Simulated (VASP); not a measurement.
# PbSe (Fm-3m) in VASP: single point with PBE

Aim: the single point of PbSe with PBE.

All numbers are computed with VASP 6.6.1; they aren't measurements. Logs are shortened: lines on timing, memory, paths and dates and some standing lists are left out, and cuts for length are marked.

## 1. The cell of the first run

The structure is cubic, space group Fm-3m (No. 225). Conventional cell: a = 6.218 Å, b = 6.218 Å, c = 6.218 Å, α = 90.00°, β = 90.00°, γ = 90.00°. Pb (site symmetry m-3m) has 6 Se at 3.11 Å within 4.1 Å. Se (site symmetry m-3m) has 6 Pb at 3.11 Å within 4.1 Å.

## 2. Single point, PBE

Contents of INCAR:

```
  ALGO = Normal
  EDIFF = 1E-6
  ENCUT = 500
  GGA = PE
  GGA_COMPAT = False
  ISIF = 2
  ISMEAR = 0
  LASPH = True
  LCHARG = True
  LELF = True
  LREAL = False
  LVHAR = True
  LWAVE = False
  NBANDS = 17
  NELM = 120
  PREC = Accurate
  SIGMA = 0.02
```

Contents of KPOINTS:

```
k-points
0
Gamma
  10 10 10
```

Contents of POSCAR:

```
PbSe
1.0
    0.0000000000      3.1091813432      3.1091813432
    3.1091813432      0.0000000000      3.1091813432
    3.1091813432      3.1091813432      0.0000000000
Pb Se
1 1
Direct
    0.0000000000      0.0000000000      0.0000000000
    0.5000000000      0.5000000000      0.5000000000
```

Potentials or basis: VASP PAW PBE potentials, release 64 (Pb_d, Se).

Run with:

```bash
$ cat potpaw_PBE.64/Pb_d/POTCAR potpaw_PBE.64/Se/POTCAR > POTCAR
$ mpirun -np 1 vasp_std > vasp.out
```

OUTCAR:

```text
EDIFF = 1E-6
   ENCUT = 500
   GGA = PE
   ISIF = 2
   ISMEAR = 0
   LASPH = True
   LREAL = False
   NELM = 120
   PREC = Accurate

 ion  position               nearest neighbor table
   1  0.000  0.000  0.000-   2 3.11   2 3.11   2 3.11   2 3.11   2 3.11   2 3.11
   2  0.500  0.500  0.500-   1 3.11   1 3.11   1 3.11   1 3.11   1 3.11   1 3.11

  LATTYP: Found a face centered cubic cell.
 ALAT       =     6.2183626864

  Lattice vectors:

 A1 = (   0.0000000000,   3.1091813432,   3.1091813432)
 A2 = (   3.1091813432,   0.0000000000,   3.1091813432)
 A3 = (   3.1091813432,   3.1091813432,   0.0000000000)

Analysis of symmetry for initial positions (statically):
=====================================================================
 Subroutine PRICEL returns:
 Original cell was already a primitive cell.

 Routine SETGRP: Setting up the symmetry group for a
 face centered cubic supercell.

 Subroutine GETGRP returns: Found 48 space group operations
 (whereof 48 operations were pure point group operations)
 out of a pool of 48 trial point group operations.

The static configuration has the point symmetry O_h .

Analysis of symmetry for dynamics (positions and initial velocities):
=====================================================================
 Subroutine PRICEL returns:
 Original cell was already a primitive cell.

 Routine SETGRP: Setting up the symmetry group for a
 face centered cubic supercell.

 Subroutine GETGRP returns: Found 48 space group operations
 (whereof 48 operations were pure point group operations)
 out of a pool of 48 trial point group operations.

The dynamic configuration has the point symmetry O_h .

 Subroutine INISYM returns: Found 48 space group operations
 (whereof 48 operations are pure point group operations),
 and found     1 'primitive' translations

----------------------------------------------------------------------------------------

                                     Primitive cell

  volume of cell :      60.1130

  direct lattice vectors                    reciprocal lattice vectors
     0.000000000  3.109181343  3.109181343    -0.160814036  0.160814036  0.160814036
     3.109181343  0.000000000  3.109181343     0.160814036 -0.160814036  0.160814036
     3.109181343  3.109181343  0.000000000     0.160814036  0.160814036 -0.160814036

  length of vectors
     4.397046423  4.397046423  4.397046423     0.278538081  0.278538081  0.278538081

  position of ions in fractional coordinates (direct lattice)
     0.000000000  0.000000000  0.000000000
     0.500000000  0.500000000  0.500000000

  ion indices of the primitive-cell ions
   primitive index   ion index
                 1           1
                 2           2

----------------------------------------------------------------------------------------

 KPOINTS: k-points

Automatic generation of k-mesh.
 Grid dimensions read from file:
 generate k-points for:   10   10   10

 Generating k-lattice:

  Cartesian coordinates                     Fractional coordinates (reciprocal lattice)
    -0.016081404  0.016081404  0.016081404     0.100000000  0.000000000  0.000000000
     0.016081404 -0.016081404  0.016081404     0.000000000  0.100000000  0.000000000
     0.016081404  0.016081404 -0.016081404     0.000000000  0.000000000  0.100000000

  Length of vectors
     0.027853808  0.027853808  0.027853808

  Shift w.r.t. Gamma in fractional coordinates (k-lattice)
     0.000000000  0.000000000  0.000000000

 Subroutine IBZKPT returns following result:
 ===========================================

 Found     47 irreducible k-points:

 Following reciprocal coordinates:
            Coordinates               Weight
  0.000000  0.000000  0.000000      1.000000
  0.100000  0.000000  0.000000      8.000000
  0.200000  0.000000  0.000000      8.000000
  0.300000  0.000000  0.000000      8.000000
  0.400000  0.000000  0.000000      8.000000
  0.500000  0.000000  0.000000      4.000000
[... 16 lines left out ...]
  0.300000  0.300000  0.000000      6.000000
  0.400000  0.300000  0.000000     24.000000
 [... further k-points ...]
   k-points           NKPTS =     47   k-points in BZ     NKDIM =     47   number of bands    NBANDS=     17
   number of dos      NEDOS =    301   number of ions     NIONS =      2
   total plane-waves  NPLWV =  32768
   dimension x,y,z NGX =    32 NGY =   32 NGZ =   32
   dimension x,y,z NGXF=    64 NGYF=   64 NGZF=   64
   ions per type =               1   1
   NGX,Y,Z   is equivalent  to a cutoff of  12.10, 12.10, 12.10 a.u.
   NGXF,Y,Z  is equivalent  to a cutoff of  24.20, 24.20, 24.20 a.u.
 SYSTEM =  unknown system
   PREC   = accura    normal or accurate (medium, high low for compatibility)
   ISTART =      0    job   : 0-new  1-cont  2-samecut
   ICHARG =      2    charge: 1-file 2-atom 10-const
   ISPIN  =      1    spin polarized calculation?
   LNONCOLLINEAR =      F non collinear calculations
   LSORBIT =      F    spin-orbit coupling
   LASPH  =      T    aspherical Exc in radial PAW
   ENCUT  =  500.0 eV  36.75 Ry    6.06 a.u.   8.02  8.02  8.02*2*pi/ulx,y,z
   NELM   =    120;   NELMIN=  2; NELMDL= -5     # of ELM steps
   EDIFF  = 0.1E-05   stopping-criterion for ELM
   LREAL  =      F    real-space projection
   EDIFFG = 0.1E-04   stopping-criterion for IOM
   NSW    =      0    number of steps for IOM
   IBRION =     -1    ionic relax: 0-MD 1-quasi-New 2-CG
   NFREE  =      0    steps in history (QN), initial steepest desc. (CG)
   ISIF   =      2    stress and relaxation
   ISYM   =      2    0-nonsym 1-usesym 2-fastsym
   POTIM  = 0.5000    time-step for ionic-motion
   TEBEG  =    0.0;   TEEND  =   0.0 temperature during run
   PSTRESS=    0.0 pullay stress
   NELECT =      20.0000    total number of electrons
   NUPDOWN=      -1.0000    fix difference up-down
   EMIN   =  10.00;   EMAX   =-10.00  energy-range for DOS
   EFERMI =   0.00;   METHOD = LEGACY
   ISMEAR =     0;   SIGMA  =   0.02  broadening in eV -4-tet -1-fermi 0-gaus
   EFERMI_NEDOS =   21; number of points for ismear=-14 and -15
   IALGO  =     38    algorithm
   IMIX   =      4    mixing-type and parameters
     AMIX     =   0.40;   BMIX     =  1.00
     AMIX_MAG =   1.60;   BMIX_MAG =  1.00
  volume/ion in A,a.u.               =      30.06       202.83
  Fermi-wavevector in a.u.,A,eV,Ry     =   1.134389  2.143685 17.508508  1.286839
  Thomas-Fermi vector in A             =   2.271093
   LORBIT       =      0    0 simple, 1 ext, 2 COOP (PROOUT), +10 PAW based schemes
   GGA     = PE    functional components
   LHFCALC =     F    Hartree Fock is set to
   AEXX    =    0.0000 exact exchange contribution
   IVDW    =     0    specifies the selected vdW correction
   LEPSILON=     F    determine dielectric tensor
   LRPA    =     F    only Hartree local field effects (RPA)
 non-spin polarized calculation
 Gauss-broadening in eV      SIGMA  =   0.02
  energy-cutoff  :      500.00
  volume of cell :       60.11
 maximum number of plane-waves:      1542
   NGX = 17   NGY = 17   NGZ = 17

 number of electron      19.9999995 magnetization

 Free energy of the ion-electron system (eV)
  ---------------------------------------------------
  ext. energy  EPLUGINS =         0.00000000
  ---------------------------------------------------
  free energy    TOTEN  =        -8.19818817 eV

  energy without entropy =       -8.19818817  energy(sigma->0) =       -8.19818817

 E-fermi :   4.6361     XC(G=0):  -9.3138

 val. band max:        4.4641797374   @ k =   0.5000   0.0000   0.0000
 cond. band min:       4.9026978349   @ k =   0.5000   0.0000   0.0000
 fundamental gap:      0.4385180975
 Fermi energy:         4.6360781080

 k-point     1 :       0.0000    0.0000    0.0000
  band No.  band energies     occupation
      1     -12.2691      2.00000
      2     -12.2691      2.00000
      3     -12.2691      2.00000
      4     -12.2629      2.00000
      5     -12.2629      2.00000
      6      -8.7072      2.00000
[... 9 lines left out ...]
     16      11.1145      0.00000
     17      12.6137      0.00000

 k-point     2 :       0.1000    0.0000    0.0000
  band No.  band energies     occupation
      1     -12.2687      2.00000
      2     -12.2680      2.00000
      3     -12.2680      2.00000
      4     -12.2633      2.00000
      5     -12.2633      2.00000
      6      -8.6373      2.00000
[... 9 lines left out ...]
     16      11.3301      0.00000
     17      13.3378      0.00000

 k-point     3 :       0.2000    0.0000    0.0000
  band No.  band energies     occupation
      1     -12.2712      2.00000
      2     -12.2712      2.00000
      3     -12.2678      2.00000
      4     -12.2582      2.00000
      5     -12.2582      2.00000
      6      -8.4390      2.00000
[... 9 lines left out ...]
     16      11.8888      0.00000
     17      14.7339      0.00000

 k-point     4 :       0.3000    0.0000    0.0000
  band No.  band energies     occupation
      1     -12.2769      2.00000
      2     -12.2769      2.00000
      3     -12.2669      2.00000
      4     -12.2500      2.00000
      5     -12.2500      2.00000
      6      -8.1539      2.00000
[... 9 lines left out ...]
     16      12.7414      0.00000
     17      16.0136      0.00000
[... 343 lines left out ...]
      1     -12.2812      2.00000
      2     -12.2746      2.00000
      3     -12.2647      2.00000
      4     -12.2556      2.00000
      5     -12.2489      2.00000
      6      -8.0538      2.00000
[... 9 lines left out ...]
     16      13.9355      0.00000
     17      14.6072      0.00000

 k-point    23 :       0.3000    0.3000    0.0000
  band No.  band energies     occupation
      1     -12.3164      2.00000
      2     -12.2786      2.00000
      3     -12.2526      2.00000
      4     -12.2454      2.00000
      5     -12.2454      2.00000
      6      -7.9585      2.00000
[... 9 lines left out ...]
     16      14.4877      0.00000
     17      14.9803      0.00000

 k-point    24 :       0.4000    0.3000    0.0000
  band No.  band energies     occupation
      1     -12.3295      2.00000
      2     -12.2786      2.00000
      3     -12.2539      2.00000
      4     -12.2414      2.00000
      5     -12.2391      2.00000
      6      -7.7432      2.00000
[... 9 lines left out ...]
     16      15.1621      0.00000
     17      15.8767      0.00000

 [... further k-points ...]
[... 5 lines left out ...]
  --------------------------------------------------------------------------------------
  -------------------------------------------------------------------------------------
  Total       -0.0106909     -0.0106909     -0.0106909     -0.0000000      0.0000000     -0.0000000
  in kB       -0.2849435     -0.2849435     -0.2849435     -0.0000000      0.0000000     -0.0000000
  external PRESSURE =      -0.2849435 kB  Pullay stress =       0.0000000 kB

 VOLUME and BASIS-vectors are now :
 -----------------------------------------------------------------------------
  energy-cutoff  :      500.00
  volume of cell :       60.11
      direct lattice vectors                 reciprocal lattice vectors
     0.000000000  3.109181343  3.109181343    -0.160814036  0.160814036  0.160814036
     3.109181343  0.000000000  3.109181343     0.160814036 -0.160814036  0.160814036
     3.109181343  3.109181343  0.000000000     0.160814036  0.160814036 -0.160814036

 POSITION                                       TOTAL-FORCE (eV/Angst)
 -----------------------------------------------------------------------------------
      0.00000      0.00000      0.00000         0.000000      0.000000      0.000000
      3.10918      3.10918      3.10918         0.000000      0.000000     -0.000000
 -----------------------------------------------------------------------------------
    total drift:                                0.000000     -0.000000     -0.000000

  FREE ENERGIE OF THE ION-ELECTRON SYSTEM (eV)
  ---------------------------------------------------
  free  energy   TOTEN  =        -8.1981881728 eV

  energy  without entropy=       -8.1981881728  energy(sigma->0) =       -8.19818817
```

It took 16 s on 1 thread of Intel Xeon 8481C, shared host; peak memory 0.2 GiB.

Results:

```yaml
Free_energy: -8.1982 eV
Pressure: 0.0 GPa
Band_gap_on_the_k_mesh: 0.44 eV
```

Levels at points of the mesh, in eV from the valence-band top:
```csv
k point,band 7,band 8,band 9,band 10,band 11,band 12,band 13,band 14
"(0.00, 0.00, 0.00)",-6.34,-1.63,-1.63,-1.63,4.64,4.64,4.64,6.65
"(0.50, 0.00, 0.00)",-8.51,-1.26,-1.26,0.00,0.44,1.83,1.83,8.53
"(0.50, 0.50, 0.00)",-7.28,-4.56,-2.91,-2.91,3.93,5.47,5.47,5.88
```

Caveat: spin-orbit coupling is left out, which moves the levels of the heavy elements. A k mesh can miss the band edges.
